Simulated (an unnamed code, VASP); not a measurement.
**BaO: VASP beside the unnamed code**

```xyz
2
Lattice="0.0000 2.7695 2.7695 2.7695 0.0000 2.7695 2.7695 2.7695 0.0000" Properties=species:S:1:pos:R:3 pbc="T T T"
Ba    0.0000    0.0000    0.0000
O     2.7695    2.7695    2.7695
```

Alike in both runs: task single point; functional LDA; k mesh 6 × 6 × 6; occupations gaussian, width 0.1 eV; no spin polarisation.

|  | VASP | unnamed code |
| --- | --- | --- |
| version | VASP 6.6.1 | unnamed code |
| potentials or method | VASP PAW LDA potentials, release 64 (Ba_sv, O), cutoff 600 eV | scalar-relativistic, plane waves, PAW |
| valence electrons in the cell | 16 | 16 |

```tsv
	VASP	unnamed code	unnamed code less VASP
gap on the k mesh at the Fermi level (eV)	1.83	1.91	+0.079
least direct gap on the mesh (eV)	1.83	1.91	+0.079
pressure (GPa)	-2.6	-4.3	-1.70
```

LDA's correlation is that of Perdew and Zunger in VASP and of Perdew and Wang (1992) in the unnamed code.

Spin-orbit coupling is off throughout.

Run times:

- unnamed code: 0.46 s of wall time on 4 threads of an Intel Xeon Platinum 8259CL (Skylake/Cascade Lake), started by `dft run input.yaml --threads 4 --pin off --max-ram 10240MiB --backend cpu --events-out ev --progress --plain --runs-dir out`.

Each time is that of a single run on a host shared with other jobs, which can slow it. A run may also have computed things that aren't shown. The unnamed code was a development build. These times show the scale of the cost.
